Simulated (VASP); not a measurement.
# Mo (Pm-3m) in VASP: further runs

Mo is run at these levels: PBE; tasks: single point.

Everything below comes from runs of VASP 6.6.1. Logs are shortened: lines on timing, memory, paths and dates and some standing lists are left out, and cuts for length are marked.

## Step 1: The cell of the first run

The structure is cubic, space group Pm-3m (No. 221). Conventional cell: a = 4.679 Å, b = 4.679 Å, c = 4.679 Å, α = 90.00°, β = 90.00°, γ = 90.00°. Within 4.4 Å of Mo (site symmetry 4/mmm) lie 8 Mo at 3.31 Å.

The cell was generated, and may not be a known phase.

## Step 2: Single point, PBE

File INCAR:

```
PREC = Accurate
ENCUT = 500
EDIFF = 1E-6
ISMEAR = 0
SIGMA = 0.1
LREAL = F
LASPH = T
NELM = 120
ALGO = Normal
ISIF = 2
LWAVE = F
LCHARG = F
GGA = PE
NBANDS = 28
GGA_COMPAT = F
```

File KPOINTS:

```
regular mesh
0
Gamma
  4 4 4
```

File POSCAR:

```
Mo
1.0
    4.6793157700      0.0000000000      0.0000000000
    0.0000000000      4.6793157700      0.0000000000
    0.0000000000      0.0000000000      4.6793157700
Mo
3
Direct
    0.0000000000      0.5000000000      0.5000000000
    0.5000000000      0.0000000000      0.5000000000
    0.5000000000      0.5000000000      0.0000000000
```

Potentials or basis: VASP PAW PBE potentials, release 64 (Mo_sv).

Launch:

```bash
$ cat potpaw_PBE.64/Mo_sv/POTCAR > POTCAR
$ mpirun -np 1 vasp_std > vasp.out
```

OUTCAR:

```text
PREC = Accurate
   ENCUT = 500
   EDIFF = 1E-6
   ISMEAR = 0
   LREAL = F
   LASPH = T
   NELM = 120
   ISIF = 2
   GGA = PE

 ion  position               nearest neighbor table
   1  0.000  0.500  0.500-   2 3.31   3 3.31   3 3.31   2 3.31   2 3.31   3 3.31   3 3.31   2 3.31

   2  0.500  0.000  0.500-   1 3.31   3 3.31   3 3.31   1 3.31   3 3.31   3 3.31   1 3.31   1 3.31

   3  0.500  0.500  0.000-   1 3.31   2 3.31   1 3.31   2 3.31   2 3.31   2 3.31   1 3.31   1 3.31

  LATTYP: Found a simple cubic cell.
 ALAT       =     4.6793157700

  Lattice vectors:

 A1 = (   4.6793157700,   0.0000000000,   0.0000000000)
 A2 = (   0.0000000000,   4.6793157700,   0.0000000000)
 A3 = (   0.0000000000,   0.0000000000,   4.6793157700)

Analysis of symmetry for initial positions (statically):
=====================================================================
 Subroutine PRICEL returns:
 Original cell was already a primitive cell.

 Routine SETGRP: Setting up the symmetry group for a
 simple cubic supercell.

 Subroutine GETGRP returns: Found 48 space group operations
 (whereof 48 operations were pure point group operations)
 out of a pool of 48 trial point group operations.

The static configuration has the point symmetry O_h .

Analysis of symmetry for dynamics (positions and initial velocities):
=====================================================================
 Subroutine PRICEL returns:
 Original cell was already a primitive cell.

 Routine SETGRP: Setting up the symmetry group for a
 simple cubic supercell.

 Subroutine GETGRP returns: Found 48 space group operations
 (whereof 48 operations were pure point group operations)
 out of a pool of 48 trial point group operations.

The dynamic configuration has the point symmetry O_h .

 Subroutine INISYM returns: Found 48 space group operations
 (whereof 48 operations are pure point group operations),
 and found     1 'primitive' translations

----------------------------------------------------------------------------------------

                                     Primitive cell

  volume of cell :     102.4583

  direct lattice vectors                    reciprocal lattice vectors
     4.679315770  0.000000000  0.000000000     0.213706458  0.000000000  0.000000000
     0.000000000  4.679315770  0.000000000     0.000000000  0.213706458  0.000000000
     0.000000000  0.000000000  4.679315770     0.000000000  0.000000000  0.213706458

  length of vectors
     4.679315770  4.679315770  4.679315770     0.213706458  0.213706458  0.213706458

  position of ions in fractional coordinates (direct lattice)
     0.000000000  0.500000000  0.500000000
     0.500000000  0.000000000  0.500000000
     0.500000000  0.500000000  0.000000000

  ion indices of the primitive-cell ions
   primitive index   ion index
                 1           1
                 2           2
                 3           3

----------------------------------------------------------------------------------------

 KPOINTS: regular mesh

Automatic generation of k-mesh.
 Grid dimensions read from file:
 generate k-points for:    4    4    4

 Generating k-lattice:

  Cartesian coordinates                     Fractional coordinates (reciprocal lattice)
     0.053426615  0.000000000  0.000000000     0.250000000  0.000000000  0.000000000
     0.000000000  0.053426615  0.000000000     0.000000000  0.250000000  0.000000000
     0.000000000  0.000000000  0.053426615     0.000000000  0.000000000  0.250000000

  Length of vectors
     0.053426615  0.053426615  0.053426615

  Shift w.r.t. Gamma in fractional coordinates (k-lattice)
     0.000000000  0.000000000  0.000000000

 Subroutine IBZKPT returns following result:
 ===========================================

 Found     10 irreducible k-points:

 Following reciprocal coordinates:
            Coordinates               Weight
  0.000000  0.000000  0.000000      1.000000
  0.250000  0.000000  0.000000      6.000000
  0.500000  0.000000  0.000000      3.000000
  0.250000  0.250000  0.000000     12.000000
  0.500000  0.250000  0.000000     12.000000
  0.500000  0.500000  0.000000      3.000000
  0.250000  0.250000  0.250000      8.000000
  0.500000  0.250000  0.250000     12.000000
  0.500000  0.500000  0.250000      6.000000
  0.500000  0.500000  0.500000      1.000000
   k-points           NKPTS =     10   k-points in BZ     NKDIM =     10   number of bands    NBANDS=     28
   number of dos      NEDOS =    301   number of ions     NIONS =      3
   total plane-waves  NPLWV =  46656
   dimension x,y,z NGX =    36 NGY =   36 NGZ =   36
   dimension x,y,z NGXF=    72 NGYF=   72 NGZF=   72
   ions per type =               3
   NGX,Y,Z   is equivalent  to a cutoff of  12.79, 12.79, 12.79 a.u.
   NGXF,Y,Z  is equivalent  to a cutoff of  25.58, 25.58, 25.58 a.u.
 SYSTEM =  unknown system
   PREC   = accura    normal or accurate (medium, high low for compatibility)
   ISTART =      0    job   : 0-new  1-cont  2-samecut
   ICHARG =      2    charge: 1-file 2-atom 10-const
   ISPIN  =      1    spin polarized calculation?
   LNONCOLLINEAR =      F non collinear calculations
   LSORBIT =      F    spin-orbit coupling
   LASPH  =      T    aspherical Exc in radial PAW
   ENCUT  =  500.0 eV  36.75 Ry    6.06 a.u.   8.53  8.53  8.53*2*pi/ulx,y,z
   NELM   =    120;   NELMIN=  2; NELMDL= -5     # of ELM steps
   EDIFF  = 0.1E-05   stopping-criterion for ELM
   LREAL  =      F    real-space projection
   EDIFFG = 0.1E-04   stopping-criterion for IOM
   NSW    =      0    number of steps for IOM
   IBRION =     -1    ionic relax: 0-MD 1-quasi-New 2-CG
   NFREE  =      0    steps in history (QN), initial steepest desc. (CG)
   ISIF   =      2    stress and relaxation
   ISYM   =      2    0-nonsym 1-usesym 2-fastsym
   POTIM  = 0.5000    time-step for ionic-motion
   TEBEG  =    0.0;   TEEND  =   0.0 temperature during run
   PSTRESS=    0.0 pullay stress
   NELECT =      42.0000    total number of electrons
   NUPDOWN=      -1.0000    fix difference up-down
   EMIN   =  10.00;   EMAX   =-10.00  energy-range for DOS
   EFERMI =   0.00;   METHOD = LEGACY
   ISMEAR =     0;   SIGMA  =   0.10  broadening in eV -4-tet -1-fermi 0-gaus
   EFERMI_NEDOS =   21; number of points for ismear=-14 and -15
   IALGO  =     38    algorithm
   IMIX   =      4    mixing-type and parameters
     AMIX     =   0.40;   BMIX     =  1.00
     AMIX_MAG =   1.60;   BMIX_MAG =  1.00
  volume/ion in A,a.u.               =      34.15       230.47
  Fermi-wavevector in a.u.,A,eV,Ry     =   1.216118  2.298129 20.122228  1.478942
  Thomas-Fermi vector in A             =   2.351482
   LORBIT       =      0    0 simple, 1 ext, 2 COOP (PROOUT), +10 PAW based schemes
   GGA     = PE    functional components
   LHFCALC =     F    Hartree Fock is set to
   AEXX    =    0.0000 exact exchange contribution
   IVDW    =     0    specifies the selected vdW correction
   LEPSILON=     F    determine dielectric tensor
   LRPA    =     F    only Hartree local field effects (RPA)
 non-spin polarized calculation
 Gauss-broadening in eV      SIGMA  =   0.10
  energy-cutoff  :      500.00
  volume of cell :      102.46
 maximum number of plane-waves:      2624
 NGX is ok and might be reduce to    36

 number of electron      41.9999990 magnetization

 Free energy of the ion-electron system (eV)
  ---------------------------------------------------
  ext. energy  EPLUGINS =         0.00000000
  ---------------------------------------------------
  free energy    TOTEN  =       -22.00330197 eV

  energy without entropy =      -21.97089363  energy(sigma->0) =      -21.98709780

 E-fermi :   3.3234     XC(G=0):  -9.2761

 val. band max:        3.3154432634   @ k =   0.5000   0.2500   0.0000
 cond. band min:       3.5006246540   @ k =   0.5000   0.5000   0.2500
 fundamental gap:      0.1851813906
 Fermi energy:         3.3233784719

 k-point     1 :       0.0000    0.0000    0.0000
  band No.  band energies     occupation
      1     -57.8573      2.00000
      2     -57.8295      2.00000
      3     -57.8295      2.00000
      4     -31.9126      2.00000
      5     -31.9126      2.00000
      6     -31.9126      2.00000
[... 20 lines left out ...]
     27       5.4587      0.00000
     28       5.4587      0.00000

 k-point     2 :       0.2500    0.0000    0.0000
  band No.  band energies     occupation
      1     -57.8537      2.00000
      2     -57.8330      2.00000
      3     -57.8295      2.00000
      4     -31.8993      2.00000
      5     -31.8993      2.00000
      6     -31.8904      2.00000
[... 20 lines left out ...]
     27       4.7776      0.00000
     28       4.8021      0.00000

 k-point     3 :       0.5000    0.0000    0.0000
  band No.  band energies     occupation
      1     -57.8480      2.00000
      2     -57.8387      2.00000
      3     -57.8295      2.00000
      4     -31.8812      2.00000
      5     -31.8812      2.00000
      6     -31.8520      2.00000
[... 20 lines left out ...]
     27       4.0749      0.00000
     28       4.7138      0.00000

 k-point     4 :       0.2500    0.2500    0.0000
  band No.  band energies     occupation
      1     -57.8506      2.00000
      2     -57.8341      2.00000
      3     -57.8315      2.00000
      4     -31.9050      2.00000
      5     -31.8853      2.00000
      6     -31.8649      2.00000
[... 144 lines left out ...]
     27       4.3046      0.00000
     28       4.7726      0.00000

 k-point     9 :       0.5000    0.5000    0.2500
  band No.  band energies     occupation
      1     -57.8387      2.00000
      2     -57.8387      2.00000
      3     -57.8387      2.00000
      4     -31.9169      2.00000
      5     -31.9106      2.00000
      6     -31.8895      2.00000
[... 20 lines left out ...]
     27       4.3412      0.00000
     28       4.7870      0.00000

 k-point    10 :       0.5000    0.5000    0.5000
  band No.  band energies     occupation
      1     -57.8387      2.00000
      2     -57.8387      2.00000
      3     -57.8387      2.00000
      4     -31.9443      2.00000
      5     -31.9105      2.00000
      6     -31.9105      2.00000
[... 20 lines left out ...]
     27       5.1784      0.00000
     28       5.3371      0.00000

------------------------ aborting loop because EDIFF is reached ----------------------------------------

  FORCE on cell =-STRESS in cart. coord.  units (eV):
  Direction    XX          YY          ZZ          XY          YZ          ZX
  --------------------------------------------------------------------------------------
  -------------------------------------------------------------------------------------
  Total      -18.5848740    -18.5848740    -18.5848740     -0.0000000     -0.0000000     -0.0000000
  in kB     -290.6184240   -290.6184240   -290.6184240     -0.0000000     -0.0000000     -0.0000000
  external PRESSURE =    -290.6184240 kB  Pullay stress =       0.0000000 kB

 VOLUME and BASIS-vectors are now :
 -----------------------------------------------------------------------------
  energy-cutoff  :      500.00
  volume of cell :      102.46
      direct lattice vectors                 reciprocal lattice vectors
     4.679315770  0.000000000  0.000000000     0.213706458  0.000000000  0.000000000
     0.000000000  4.679315770  0.000000000     0.000000000  0.213706458  0.000000000
     0.000000000  0.000000000  4.679315770     0.000000000  0.000000000  0.213706458

 POSITION                                       TOTAL-FORCE (eV/Angst)
 -----------------------------------------------------------------------------------
      0.00000      2.33966      2.33966         0.000000      0.000000      0.000000
      2.33966      0.00000      2.33966         0.000000      0.000000      0.000000
      2.33966      2.33966      0.00000         0.000000      0.000000      0.000000
 -----------------------------------------------------------------------------------
    total drift:                                0.000000      0.000000      0.000000

  FREE ENERGIE OF THE ION-ELECTRON SYSTEM (eV)
  ---------------------------------------------------
  free  energy   TOTEN  =       -22.0033019725 eV

  energy  without entropy=      -21.9708936285  energy(sigma->0) =      -21.98709780
```

It took 23 s on 1 thread of Intel Xeon 8481C, shared host; peak memory 0.2 GiB.

Results:

- Free energy: -22.0033 eV
- Pressure: -29.1 GPa
- Band gap on the k mesh: zero (bands 21 and 22 overlap by 0.84 eV)

Caveat: the cell stands under tension.

## Step 3: Single point, PBE, collinear spin

This run uses another cell than the first one, of 18.41 Å³/atom.

File INCAR:

```
SYSTEM = Mo
ALGO = Normal
EDIFF = 1E-6
ENCUT = 500
GGA = PE
GGA_COMPAT = .FALSE.
ISIF = 2
ISMEAR = 0
ISPIN = 2
LASPH = .TRUE.
LCHARG = .FALSE.
LMAXMIX = 4
LORBIT = 11
LREAL = .FALSE.
LWAVE = .FALSE.
MAGMOM = 1 1 1
NBANDS = 32
NELM = 200
PREC = Accurate
SIGMA = 0.1
```

File KPOINTS:

```
k-points
0
G
  4 4 4
  0 0 0
```

File POSCAR:

```
Mo
1.0
    3.8080641382      0.0000000000      0.0000000000
    0.0000000000      3.8080641382      0.0000000000
    0.0000000000      0.0000000000      3.8080641382
Mo
3
Direct
    0.0000000000      0.5000000000      0.5000000000
    0.5000000000      0.0000000000      0.5000000000
    0.5000000000      0.5000000000      0.0000000000
```

Potentials or basis: VASP PAW PBE potentials, release 64 (Mo_sv).

Launch:

```bash
$ cat potpaw_PBE.64/Mo_sv/POTCAR > POTCAR
$ mpirun -np 1 vasp_std > vasp.out
```

It took 21 s on 1 thread of Intel Xeon 8481C, shared host; peak memory 0.17 GiB.

The run converged. Its results:

| Quantity | Value |
| --- | --- |
| Free energy | -29.5646 eV |
| Pressure | 0.3 GPa |
| Band gap on the k mesh | zero (filled and empty bands overlap) |
| Net moment | 0.00 μB per cell |
| Valence electrons inside the program's atomic spheres | Mo 12.55 |

Levels at points of the mesh, in eV from the Fermi level:
Spin up:
```tsv
k point	band 16	band 17	band 18	band 19	band 20	band 21	band 22	band 23	band 24	band 25
(0.00, 0.00, 0.00)	-3.76	-3.76	-3.26	-3.26	1.53	1.53	1.53	3.35	3.35	4.84
(0.50, 0.00, 0.00)	-2.66	-1.75	-1.75	-1.15	-0.55	-0.55	0.48	0.66	0.79	1.73
(0.50, 0.50, 0.00)	-1.97	-1.96	-1.83	-1.37	-1.37	-0.44	-0.44	0.79	0.79	0.85
(0.50, 0.50, 0.50)	-3.95	-0.98	-0.98	-0.98	1.20	1.20	1.20	2.31	2.51	2.51
```
Spin down:
```csv
k point,band 17,band 18,band 19,band 20,band 21,band 22,band 23,band 24
"(0.00, 0.00, 0.00)",-3.76,-3.25,-3.25,1.53,1.53,1.53,3.35,3.35
"(0.50, 0.00, 0.00)",-1.75,-1.75,-1.15,-0.55,-0.55,0.48,0.66,0.79
"(0.50, 0.50, 0.00)",-1.96,-1.83,-1.37,-1.37,-0.44,-0.44,0.79,0.79
"(0.50, 0.50, 0.50)",-0.98,-0.98,-0.98,1.20,1.20,1.20,2.31,2.51
```

Caveat: the k points lie up to 0.41 Å⁻¹ apart, too coarse for converged energies and pressures of a metal.

The gap in the log of VASP goes by the Fermi energy; the results here count the filled bands.